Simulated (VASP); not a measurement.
CrSe2, 3 atoms in the cell. The cell holds a slab with vacuum, 3 atoms: a = 3.354 Å, b = 3.354 Å, c = 32.000 Å, α = 90.00°, β = 90.00°, γ = 120.00°. 

* Program: VASP 6.6.1
* Task: single point
* Functional: PBE
* Dispersion: D3(BJ)
* Potentials or basis: VASP PAW PBE potentials, release 64 (Cr_pv, Se)
* Cutoff: 400 eV
* k mesh: 9 × 9 × 1
* Occupations: gaussian, width 0.1 eV
* Spin: no spin polarisation
* Dipole correction: yes
* Further INCAR settings: ALGO = Normal; EDIFF = 1e-06; NBANDS = 19; NELMDL = -8

Potentials or basis: VASP PAW PBE potentials, release 64 (Cr_pv, Se).

Launch:

```console
$ cat potpaw_PBE.64/Cr_pv/POTCAR potpaw_PBE.64/Se/POTCAR > POTCAR
$ mpirun -np 1 vasp_std > vasp.out
```

Hardware: 1 thread of Intel Xeon 8259CL (shared host).

Problem. Estimate the wall time of this run.

Solution. Wall time 2.8 min on 1 thread of Intel Xeon 8259CL (shared host), peak memory 0.36 GiB. Counts: scf iterations 26, k points 12.
